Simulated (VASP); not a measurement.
Set up this calculation in VASP 6.6.1, as the native input.

```yaml
Task: single point
Functional: PBE
Potentials_or_basis: VASP PAW PBE potentials, release 64 (Ga_d, Al, Sr_sv)
Cutoff: 400 eV
k_mesh: 6 × 6 × 1
Occupations: gaussian, width 0.1 eV
Spin: no spin polarisation
Dipole_correction: yes
Further_INCAR_settings: ALGO = Normal; EDIFF = 1e-06; NBANDS = 53; NELMDL = -8
```

The structure of SrAl2Ga2 lies in POSCAR:

```
SrAl2Ga2
1.0
    4.3596826600      0.0000000000      0.0000000000
    0.0000000000      4.3596826600      0.0000000000
    0.0000000000      0.0000000000     26.7303632323
Ga Al Sr
4 4 2
Direct
    0.5000000000      0.5000000000      0.3179904413
    0.0000000000      0.0000000000      0.4284279294
    0.0000000000      0.0000000000      0.5256057566
    0.5000000000      0.5000000000      0.6427533566
    0.5000000000      0.0000000000      0.3732091854
    0.0000000000      0.5000000000      0.3732091854
    0.0000000000      0.5000000000      0.5813496023
    0.5000000000      0.0000000000      0.5813496023
    0.5000000000      0.5000000000      0.4761426466
    0.0000000000      0.0000000000      0.6780661854
```

One way to write it, as run:

INCAR

```
SYSTEM = SrAl2Ga2
PREC     = Accurate       ! precision mode
ENCUT    = 400            ! plane-wave cutoff, eV
EDIFF    = 1E-6           ! SCF threshold, eV
ISMEAR   = 0              ! smearing method
SIGMA    = 0.1            ! smearing width, eV
LREAL    = .False.        ! projectors in reciprocal space
LASPH    = .True.         ! aspherical terms in the spheres
NELM     = 120            ! most SCF steps
ALGO     = Normal         ! electronic algorithm
ISIF     = 2              ! what is computed and relaxed
LWAVE    = .False.        ! write WAVECAR
LCHARG   = .True.         ! write CHGCAR
LDIPOL   = .True.       
IDIPOL   = 3            
DIPOL    = 0.5 0.5 0.498
GGA      = PE             ! functional
LELF     = .True.         ! ELF
LVHAR    = .True.       
LVACPOTAV= .True.       
NBANDS   = 53             ! bands
GGA_COMPAT= .False.      
NELMDL   = -8
```

KPOINTS

```
regular mesh
0
Gamma
  6 6 1
  0 0 0
```

Potentials or basis: VASP PAW PBE potentials, release 64 (Ga_d, Al, Sr_sv).

The run is started by

```bash
$ cat potpaw_PBE.64/Ga_d/POTCAR potpaw_PBE.64/Al/POTCAR potpaw_PBE.64/Sr_sv/POTCAR > POTCAR
$ mpirun -np 1 vasp_std > vasp.out
```

Results of the run:

```
Largest force          : 0.216 eV/Å
Band gap on the k mesh : zero (bands 42 and 43 overlap by 1.33 eV)
```

Run time: 5.9 min on 1 thread of Intel Xeon 8481C, on a shared host, peak memory 0.47 GiB.
